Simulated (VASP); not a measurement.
# Mo4C in VASP: notebook, part 2 of 2

VASP 6.6.1.

## (3) Single point, PBEsol

The input, INCAR:

```
SYSTEM = Mo4C
ALGO     = Normal         ! electronic algorithm
DIPOL    = 0.5 0.5 0.344
EDIFF    = 1E-6           ! SCF threshold, eV
ENCUT    = 520            ! plane-wave cutoff, eV
GGA      = PS             ! functional
IDIPOL   = 3            
ISIF     = 2              ! what is computed and relaxed
ISMEAR   = 0              ! smearing method
LASPH    = .True.         ! aspherical terms in the spheres
LCHARG   = .False.        ! write CHGCAR
LDIPOL   = .True.       
LREAL    = .False.        ! projectors in reciprocal space
LWAVE    = .False.        ! write WAVECAR
NBANDS   = 38             ! bands
NELM     = 100            ! most SCF steps
PREC     = Accurate       ! precision mode
SIGMA    = 0.1            ! smearing width, eV
```

The input, KPOINTS:

```
k-points
0
Gamma
  9 9 1
  0 0 0
```

The input, POSCAR:

```
Mo4C
1.0
    3.1294301618      0.0000000000      0.0000000000
    0.0000000000      3.1294301618      0.0000000000
    0.0000000000      0.0000000000     20.0433475010
Mo C
4 1
Direct
    0.5000000000      0.5000000000      0.1995674625
    0.0000000000      0.0000000000      0.2776340170
    0.5000000000      0.5000000000      0.3579998479
    0.0000000000      0.0000000000      0.4262435454
    0.5000000000      0.5000000000      0.4564309769
```

Potentials or basis: VASP PAW PBE potentials, release 64 (Mo_sv, C).

The run is started by

```
cat potpaw_PBE.64/Mo_sv/POTCAR potpaw_PBE.64/C/POTCAR > POTCAR
mpirun -np 1 vasp_std > vasp.out
```

OUTCAR:

```text
SYSTEM = Mo4C
   EDIFF = 1E-6
   ENCUT = 520
   GGA = PS
   ISIF = 2
   ISMEAR = 0
   LASPH = .True.
   LREAL = .False.
   NELM = 100
   PREC = Accurate

 ion  position               nearest neighbor table
   1  0.500  0.500  0.200-   2 2.71   2 2.71   2 2.71   2 2.71   3 3.18
   2  0.000  0.000  0.278-   1 2.71   1 2.71   1 2.71   1 2.71   3 2.74   3 2.74   3 2.74   3 2.74
                             4 2.98
   3  0.500  0.500  0.358-   5 1.97   4 2.60   4 2.60   4 2.60   4 2.60   2 2.74   2 2.74   2 2.74
                             2 2.74   1 3.18
   4  0.000  0.000  0.426-   5 2.29   5 2.29   5 2.29   5 2.29   3 2.60   3 2.60   3 2.60   3 2.60
                             2 2.98
   5  0.500  0.500  0.456-   3 1.97   4 2.29   4 2.29   4 2.29   4 2.29

  LATTYP: Found a simple tetragonal cell.
 ALAT       =     3.1294301618
 C/A-ratio  =     6.4047914364

  Lattice vectors:

 A1 = (   3.1294301618,   0.0000000000,   0.0000000000)
 A2 = (   0.0000000000,   3.1294301618,   0.0000000000)
 A3 = (   0.0000000000,   0.0000000000,  20.0433475010)

Analysis of symmetry for initial positions (statically):
=====================================================================
 Subroutine PRICEL returns:
 Original cell was already a primitive cell.

 Routine SETGRP: Setting up the symmetry group for a
 simple tetragonal supercell.

 Subroutine GETGRP returns: Found  8 space group operations
 (whereof  8 operations were pure point group operations)
 out of a pool of 16 trial point group operations.

The static configuration has the point symmetry C_4v.

Analysis of symmetry for dynamics (positions and initial velocities):
=====================================================================
 Subroutine PRICEL returns:
 Original cell was already a primitive cell.

 Routine SETGRP: Setting up the symmetry group for a
 simple tetragonal supercell.

 Subroutine GETGRP returns: Found  8 space group operations
 (whereof  8 operations were pure point group operations)
 out of a pool of 16 trial point group operations.

The dynamic configuration has the point symmetry C_4v.

 Subroutine INISYM returns: Found  8 space group operations
 (whereof  8 operations are pure point group operations),
 and found     1 'primitive' translations

----------------------------------------------------------------------------------------

                                     Primitive cell

  volume of cell :     196.2912

  direct lattice vectors                    reciprocal lattice vectors
     3.129430162  0.000000000  0.000000000     0.319546994  0.000000000  0.000000000
     0.000000000  3.129430162  0.000000000     0.000000000  0.319546994  0.000000000
     0.000000000  0.000000000 20.043347501     0.000000000  0.000000000  0.049891866

  length of vectors
     3.129430162  3.129430162 20.043347501     0.319546994  0.319546994  0.049891866

  position of ions in fractional coordinates (direct lattice)
     0.500000000  0.500000000  0.199567462
     0.000000000  0.000000000  0.277634017
     0.500000000  0.500000000  0.357999848
     0.000000000  0.000000000  0.426243545
     0.500000000  0.500000000  0.456430977

  ion indices of the primitive-cell ions
   primitive index   ion index
                 1           1
                 2           2
                 3           3
[... 45 lines left out ...]
  0.444444  0.444444  0.000000      4.000000
   k-points           NKPTS =     15   k-points in BZ     NKDIM =     15   number of bands    NBANDS=     38
   number of dos      NEDOS =    301   number of ions     NIONS =      5
   total plane-waves  NPLWV =  86400
   dimension x,y,z NGX =    24 NGY =   24 NGZ =  150
   dimension x,y,z NGXF=    48 NGYF=   48 NGZF=  300
   ions per type =               4   1
   NGX,Y,Z   is equivalent  to a cutoff of  12.75, 12.75, 12.44 a.u.
   NGXF,Y,Z  is equivalent  to a cutoff of  25.50, 25.50, 24.88 a.u.
 SYSTEM =  Mo4C
   PREC   = accura    normal or accurate (medium, high low for compatibility)
   ISTART =      0    job   : 0-new  1-cont  2-samecut
   ICHARG =      2    charge: 1-file 2-atom 10-const
   ISPIN  =      1    spin polarized calculation?
   LNONCOLLINEAR =      F non collinear calculations
   LSORBIT =      F    spin-orbit coupling
   LASPH  =      T    aspherical Exc in radial PAW
   ENCUT  =  520.0 eV  38.22 Ry    6.18 a.u.   5.82  5.82 37.27*2*pi/ulx,y,z
   NELM   =    100;   NELMIN=  2; NELMDL= -5     # of ELM steps
   EDIFF  = 0.1E-05   stopping-criterion for ELM
   LREAL  =      F    real-space projection
   EDIFFG = 0.1E-04   stopping-criterion for IOM
   NSW    =      0    number of steps for IOM
   IBRION =     -1    ionic relax: 0-MD 1-quasi-New 2-CG
   NFREE  =      0    steps in history (QN), initial steepest desc. (CG)
   ISIF   =      2    stress and relaxation
   ISYM   =      2    0-nonsym 1-usesym 2-fastsym
   POTIM  = 0.5000    time-step for ionic-motion
   TEBEG  =    0.0;   TEEND  =   0.0 temperature during run
   PSTRESS=    0.0 pullay stress
   NELECT =      60.0000    total number of electrons
   NUPDOWN=      -1.0000    fix difference up-down
   EMIN   =  10.00;   EMAX   =-10.00  energy-range for DOS
   EFERMI =   0.00;   METHOD = LEGACY
   ISMEAR =     0;   SIGMA  =   0.10  broadening in eV -4-tet -1-fermi 0-gaus
   EFERMI_NEDOS =   21; number of points for ismear=-14 and -15
   IALGO  =     38    algorithm
   IMIX   =      4    mixing-type and parameters
     AMIX     =   0.40;   BMIX     =  1.00
     AMIX_MAG =   1.60;   BMIX_MAG =  1.00
  volume/ion in A,a.u.               =      39.26       264.93
  Fermi-wavevector in a.u.,A,eV,Ry     =   1.102787  2.083965 16.546579  1.216139
  Thomas-Fermi vector in A             =   2.239235
   LORBIT       =      0    0 simple, 1 ext, 2 COOP (PROOUT), +10 PAW based schemes
   GGA     = PS    functional components
   LHFCALC =     F    Hartree Fock is set to
   AEXX    =    0.0000 exact exchange contribution
   IVDW    =     0    specifies the selected vdW correction
   LEPSILON=     F    determine dielectric tensor
   LRPA    =     F    only Hartree local field effects (RPA)
 non-spin polarized calculation
 Gauss-broadening in eV      SIGMA  =   0.10
  energy-cutoff  :      520.00
  volume of cell :      196.29
 maximum number of plane-waves:      5322
 NGX is ok and might be reduce to    24

 dipolmoment           0.000000      0.000000     -0.047827 electrons x Angstroem

 number of electron      59.9999997 magnetization

 dipolmoment           0.000000      0.000000      0.077216 electrons x Angstroem

 Free energy of the ion-electron system (eV)
  ---------------------------------------------------
  ext. energy  EPLUGINS =         0.00000000
  ---------------------------------------------------
  free energy    TOTEN  =       -52.09484972 eV

  energy without entropy =      -52.07764848  energy(sigma->0) =      -52.08624910

 E-fermi :   1.2128     XC(G=0):  -5.6282

 val. band max:        1.1561618043   @ k =   0.4444   0.2222   0.0000
 cond. band min:       1.2390085979   @ k =   0.4444   0.0000   0.0000
 fundamental gap:      0.0828467936
 Fermi energy:         1.2128290208

 k-point     1 :       0.0000    0.0000    0.0000
  band No.  band energies     occupation
      1     -60.3243      2.00000
      2     -59.7112      2.00000
      3     -59.5422      2.00000
      4     -59.3293      2.00000
      5     -34.5898      2.00000
      6     -34.5898      2.00000
[... 604 lines left out ...]
     37       3.5996      0.00000
     38       3.9677      0.00000

------------------------ aborting loop because EDIFF is reached ----------------------------------------

 vacuum level on the upper side and lower side of the slab       (xc-potential included)         0.542        -0.852

  FORCE on cell =-STRESS in cart. coord.  units (eV):
  Direction    XX          YY          ZZ          XY          YZ          ZX
  --------------------------------------------------------------------------------------
  -------------------------------------------------------------------------------------
  Total       -7.0532177     -7.0532177      7.0082812      0.0000000      0.0000000      0.0000000
  in kB      -57.5701134    -57.5701134     57.2033305      0.0000000      0.0000000      0.0000000
  external PRESSURE =     -19.3122988 kB  Pullay stress =       0.0000000 kB

 VOLUME and BASIS-vectors are now :
 -----------------------------------------------------------------------------
  energy-cutoff  :      520.00
  volume of cell :      196.29
      direct lattice vectors                 reciprocal lattice vectors
     3.129430162  0.000000000  0.000000000     0.319546994  0.000000000  0.000000000
     0.000000000  3.129430162  0.000000000     0.000000000  0.319546994  0.000000000
     0.000000000  0.000000000 20.043347501     0.000000000  0.000000000  0.049891866

 POSITION                                       TOTAL-FORCE (eV/Angst)
 -----------------------------------------------------------------------------------
      1.56472      1.56472      4.00000        -0.000000     -0.000000      1.637010
      0.00000      0.00000      5.56472        -0.000000      0.000000     -2.357567
      1.56472      1.56472      7.17552         0.000000      0.000000     -5.430940
      0.00000      0.00000      8.54335        -0.000000      0.000000      6.117185
      1.56472      1.56472      9.14840        -0.000000      0.000000      0.034312
 -----------------------------------------------------------------------------------
    total drift:                                0.000000     -0.000000      0.000272

  FREE ENERGIE OF THE ION-ELECTRON SYSTEM (eV)
  ---------------------------------------------------
  free  energy   TOTEN  =       -52.0948497176 eV

  energy  without entropy=      -52.0776484776  energy(sigma->0) =      -52.08624910

 vacuum level on the upper side and lower side of the slab         6.491         5.028
```

Run time: 4.6 min. Hardware: 1 thread of Intel Xeon Platinum 8175M at 2.50GHz (Skylake/Cascade Lake), shared host; peak memory 0.32 GiB.

What came out:

| Item | Value |
| --- | --- |
| Free energy | -52.0948 eV |
| Largest force | 6.117 eV/Å |
| Band gap on the k mesh | zero (bands 30 and 31 overlap by 1.47 eV) |

Forces in eV/Å, atoms in the order of the input:
```
Mo   0.000  0.000  1.637
Mo   0.000  0.000 -2.358
Mo   0.000  0.000 -5.431
Mo   0.000  0.000  6.117
C    0.000  0.000  0.034
```

Caveat: the PAW data sets were made with another functional, which shifts forces and pressure a little.

The gap in the log of VASP goes by the Fermi energy; the results here count the filled bands.